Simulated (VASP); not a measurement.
Here is a VASP 6.6.1 calculation.

The input INCAR:

```
ALGO = Normal
EDIFF = 1E-7
ENCUT = 520
GGA = PE
ISIF = 2
ISMEAR = 0
LASPH = True
LCHARG = False
LREAL = False
LWAVE = False
NBANDS = 56
NELM = 60
PREC = Accurate
SIGMA = 0.1
```

File KPOINTS:

```
k-points
0
Gamma
  4 4 4
```

File POSCAR:

```
HfO2
1.0
    5.2859410634      0.0000000000      0.0000000000
    0.0000000000      5.0675581761      0.0000000000
    0.0000000000      0.0000000000      5.0942920573
Hf O
4 8
Direct
    0.0329743860      0.2669766465      0.2413516070
    0.4670256140      0.2669766465      0.7413516070
    0.5329743860      0.7330233535      0.2413516070
    0.9670256140      0.7330233535      0.7413516070
    0.3669482344      0.0699573309      0.3802731066
    0.1330517656      0.0699573309      0.8802731066
    0.7326815030      0.4607514521      0.4913752864
    0.7673184970      0.4607514521      0.9913752864
    0.2673184970      0.5392485479      0.9913752864
    0.2326815030      0.5392485479      0.4913752864
    0.8669482344      0.9300426691      0.3802731066
    0.6330517656      0.9300426691      0.8802731066
```

Potentials or basis: VASP PAW PBE potentials, release 64 (Hf_pv, O).

The run is started by

```sh
$ cat potpaw_PBE.64/Hf_pv/POTCAR potpaw_PBE.64/O/POTCAR > POTCAR
$ mpirun -np 1 vasp_std > vasp.out
```

(1) What does it give for the band gap on the k mesh?

(2) Predict the pressure.

Answers

(1) 4.34 eV (least direct gap 4.54 eV).

(2) -2.9 GPa.

Caveat: spin-orbit coupling is left out, which moves the levels of the heavy elements.

Cost: the PBE single point behind this (12 atoms in its input) took 1.7 min of wall time on one MPI rank of Intel Xeon 6975P-C (Granite Rapids). The host was shared, so the time is rough.
